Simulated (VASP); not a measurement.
# Ta in VASP: single point with PBE

Aim: the single point of Ta with PBE.

Program: VASP 6.6.1. These are calculated values, not measurements. Logs are shortened: lines on timing, memory, paths and dates and some standing lists are left out, and cuts for length are marked.

## Step 1: The cell of the first run

The cell holds a slab with vacuum, 3 atoms: a = 2.874 Å, b = 2.874 Å, c = 24.232 Å, α = 90.00°, β = 90.00°, γ = 109.47°.

## Step 2: Single point, PBE

INCAR reads:

```
SYSTEM = Ta
PREC = Accurate
ENCUT = 400
EDIFF = 1E-6
ISMEAR = 1
SIGMA = 0.1
LREAL = .False.
LASPH = .True.
NELM = 120
ALGO = Normal
ISIF = 2
LWAVE = .False.
LCHARG = .False.
LDIPOL = .True.
IDIPOL = 3
DIPOL = 0.5 0.5 0.341
GGA = PE
NBANDS = 24
GGA_COMPAT = .False.
NELMDL = -8
```

KPOINTS reads:

```
Automatic mesh
0
Gamma
  12 12 1
  0 0 0
```

POSCAR reads:

```
Ta
1.0
    2.8740883598      0.0000000043      0.0000000000
   -0.9580294154      2.7097165053      0.0000000000
    0.0000000000      0.0000000000     24.2323848089
Ta
3
Direct
    0.0000000000      0.0000000000      0.2476025388
    0.5000000000      0.5000000000      0.3402381449
    0.0000000000      0.0000000000      0.4349572947
```

Potentials or basis: VASP PAW PBE potentials, release 64 (Ta_pv).

Started as:

```sh
$ cat potpaw_PBE.64/Ta_pv/POTCAR > POTCAR
$ mpirun -np 1 vasp_std > vasp.out
```

OUTCAR:

```text
SYSTEM = Ta
   PREC = Accurate
   ENCUT = 400
   EDIFF = 1E-6
   ISMEAR = 1
   LREAL = .False.
   LASPH = .True.
   NELM = 120
   ISIF = 2
   GGA = PE
   NELMDL = -8

 ion  position               nearest neighbor table
   1  0.000  0.000  0.248-   2 2.79   2 2.79   2 3.25   2 3.25
   2  0.500  0.500  0.340-   1 2.79   1 2.79   3 2.83   3 2.83   1 3.25   1 3.25   3 3.28   3 3.28

   3  0.000  0.000  0.435-   2 2.83   2 2.83   2 3.28   2 3.28

  LATTYP: Found a base centered orthorhombic cell.
 ALAT       =     3.3187114127
 B/A-ratio  =     1.4142135392
 C/A-ratio  =     7.3017451039

  Lattice vectors:

 A1 = (   2.8740883598,   0.0000000043,   0.0000000000)
 A2 = (  -0.9580294154,   2.7097165053,   0.0000000000)
 A3 = (   0.0000000000,   0.0000000000,  24.2323848089)

Analysis of symmetry for initial positions (statically):
=====================================================================
 Subroutine PRICEL returns:
 Original cell was already a primitive cell.

 Routine SETGRP: Setting up the symmetry group for a
 base centered orthorhombic supercell.

 Subroutine GETGRP returns: Found  4 space group operations
 (whereof  4 operations were pure point group operations)
 out of a pool of  8 trial point group operations.

The static configuration has the point symmetry C_2v.

Analysis of symmetry for dynamics (positions and initial velocities):
=====================================================================
 Subroutine PRICEL returns:
 Original cell was already a primitive cell.

 Routine SETGRP: Setting up the symmetry group for a
 base centered orthorhombic supercell.

 Subroutine GETGRP returns: Found  4 space group operations
 (whereof  4 operations were pure point group operations)
 out of a pool of  8 trial point group operations.

The dynamic configuration has the point symmetry C_2v.

 Subroutine INISYM returns: Found  4 space group operations
 (whereof  4 operations are pure point group operations),
 and found     1 'primitive' translations

----------------------------------------------------------------------------------------

                                     Primitive cell

  volume of cell :     188.7210

  direct lattice vectors                    reciprocal lattice vectors
[... 85 lines left out ...]
   LSORBIT =      F    spin-orbit coupling
   LASPH  =      T    aspherical Exc in radial PAW
   ENCUT  =  400.0 eV  29.40 Ry    5.42 a.u.   4.69  4.69 39.52*2*pi/ulx,y,z
   NELM   =    120;   NELMIN=  2; NELMDL= -8     # of ELM steps
   EDIFF  = 0.1E-05   stopping-criterion for ELM
   LREAL  =      F    real-space projection
[... 7 lines left out ...]
   TEBEG  =    0.0;   TEEND  =   0.0 temperature during run
   PSTRESS=    0.0 pullay stress
   NELECT =      33.0000    total number of electrons
   NUPDOWN=      -1.0000    fix difference up-down
   EMIN   =  10.00;   EMAX   =-10.00  energy-range for DOS
   EFERMI =   0.00;   METHOD = LEGACY
   ISMEAR =     1;   SIGMA  =   0.10  broadening in eV -4-tet -1-fermi 0-gaus
   EFERMI_NEDOS =   21; number of points for ismear=-14 and -15
   IALGO  =     38    algorithm
   IMIX   =      4    mixing-type and parameters
     AMIX     =   0.40;   BMIX     =  1.00
     AMIX_MAG =   1.60;   BMIX_MAG =  1.00
  volume/ion in A,a.u.               =      62.91       424.52
  Fermi-wavevector in a.u.,A,eV,Ry     =   0.915460  1.729969 11.402597  0.838067
  Thomas-Fermi vector in A             =   2.040204
   LORBIT       =      0    0 simple, 1 ext, 2 COOP (PROOUT), +10 PAW based schemes
   GGA     = PE    functional components
   LHFCALC =     F    Hartree Fock is set to
   AEXX    =    0.0000 exact exchange contribution
   IVDW    =     0    specifies the selected vdW correction
   LEPSILON=     F    determine dielectric tensor
   LRPA    =     F    only Hartree local field effects (RPA)
 non-spin polarized calculation
 Methfessel and Paxton  Order N= 1 SIGMA  =   0.10
  energy-cutoff  :      400.00
  volume of cell :      188.72
 maximum number of plane-waves:      3478
   NGX =  9   NGY =  9   NGZ = 79

 dipolmoment           0.000000      0.000000     -0.000643 electrons x Angstroem

 number of electron      33.0000012 magnetization

 dipolmoment           0.000000      0.000000      0.002352 electrons x Angstroem

 Free energy of the ion-electron system (eV)
  ---------------------------------------------------
  ext. energy  EPLUGINS =         0.00000000
  ---------------------------------------------------
  free energy    TOTEN  =       -33.12800732 eV

  energy without entropy =      -33.12996999  energy(sigma->0) =      -33.12866154

 E-fermi :  -1.6332     XC(G=0):  -4.4984

 val. band max:       -1.6484178298   @ k =  -0.1667   0.1667   0.0000
 cond. band min:      -1.6261355548   @ k =   0.3333   0.0833   0.0000
 fundamental gap:      0.0222822750
 Fermi energy:        -1.6331892444

 k-point     1 :       0.0000    0.0000    0.0000
  band No.  band energies     occupation
      1     -36.1341      2.00000
      2     -35.8406      2.00000
      3     -35.4033      2.00000
      4     -35.3360      2.00000
      5     -35.1521      2.00000
      6     -35.1425      2.00000
[... 637 lines left out ...]
     23       2.7644      0.00000
     24       3.2027      0.00000

 [... further k-points ...]

------------------------ aborting loop because EDIFF is reached ----------------------------------------

 vacuum level on the upper side and lower side of the slab       (xc-potential included)         0.024        -0.029

  FORCE on cell =-STRESS in cart. coord.  units (eV):
  Direction    XX          YY          ZZ          XY          YZ          ZX
  --------------------------------------------------------------------------------------
  -------------------------------------------------------------------------------------
  Total       -3.4369609     -3.4746634     -0.1055782     -0.0533194      0.0000000      0.0000000
  in kB      -29.1786398    -29.4987214     -0.8963235     -0.4526638      0.0000000      0.0000000
  external PRESSURE =     -19.8578949 kB  Pullay stress =       0.0000000 kB

 VOLUME and BASIS-vectors are now :
 -----------------------------------------------------------------------------
  energy-cutoff  :      400.00
  volume of cell :      188.72
      direct lattice vectors                 reciprocal lattice vectors
     2.874088360  0.000000004  0.000000000     0.347936415  0.123014094  0.000000000
    -0.958029415  2.709716505  0.000000000    -0.000000001  0.369042296  0.000000000
     0.000000000  0.000000000 24.232384809     0.000000000  0.000000000  0.041267090

 POSITION                                       TOTAL-FORCE (eV/Angst)
 -----------------------------------------------------------------------------------
      0.00000      0.00000      6.00000        -0.000000      0.000000     -0.127116
      0.95803      1.35486      8.24478         0.000000      0.000000      0.283405
      0.00000      0.00000     10.54005         0.000000      0.000000     -0.156289
 -----------------------------------------------------------------------------------
    total drift:                                0.000000      0.000000     -0.000413

  FREE ENERGIE OF THE ION-ELECTRON SYSTEM (eV)
  ---------------------------------------------------
  free  energy   TOTEN  =       -33.1280073151 eV

  energy  without entropy=      -33.1299699893  energy(sigma->0) =      -33.12866154

 vacuum level on the upper side and lower side of the slab         3.160         3.105
```

OSZICAR:

```text
N       E                     dE             d eps       ncg     rms          rms(c)
DAV:   1     0.176334793002E+03    0.17633E+03   -0.16785E+04  2880   0.930E+02
DAV:   2    -0.281567180765E+02   -0.20449E+03   -0.19707E+03  2512   0.267E+02
DAV:   3    -0.357204076092E+02   -0.75637E+01   -0.71491E+01  2696   0.471E+01
[... 20 lines left out ...]
DAV:  24    -0.331279847404E+02   -0.37391E-04   -0.23401E-06  2000   0.604E-03    0.119E-03
DAV:  25    -0.331280016032E+02   -0.16863E-04   -0.99915E-07  1848   0.218E-03    0.980E-04
DAV:  26    -0.331280058697E+02   -0.42665E-05   -0.32960E-07  1688   0.201E-03    0.297E-04
DAV:  27    -0.331280070022E+02   -0.11325E-05   -0.47312E-08  1512   0.609E-04    0.172E-04
DAV:  28    -0.331280073151E+02   -0.31287E-06   -0.28989E-08  1448   0.349E-04
   1 F= -.33128007E+02 E0= -.33128662E+02  d E =0.196267E-02
```

Wall time 5.1 min (1 thread of Intel Xeon 8481C, shared host); peak memory 0.29 GiB.

Results:

| Quantity | Value |
| --- | --- |
| Free energy | -33.1280 eV |
| Largest force | 0.283 eV/Å |
| Band gap on the k mesh | zero (an odd number of electrons rules out a gap without spin polarisation) |

Forces on the atoms (eV/Å):
```
Ta   0.000  0.000 -0.127
Ta   0.000  0.000  0.283
Ta   0.000  0.000 -0.156
```

Levels at points of the mesh, in eV from the Fermi level:
```
           k point  band 13  band 14  band 15  band 16  band 17  band 18  band 19  band 20
(0.00, 0.00, 0.00)    -1.54    -0.76    -0.43    -0.29     0.28     0.56     1.03     1.19
(0.50, 0.00, 0.00)    -1.50    -1.46    -1.40    -0.26     0.50     1.56     2.59     3.40
(0.50, 0.50, 0.00)    -2.97    -1.67    -1.13     1.18     1.21     1.81     2.52     2.90
```

Caveat: spin-orbit coupling is left out, which moves the levels of the heavy elements.

The gap in the log of VASP goes by the Fermi energy; the results here count the filled bands.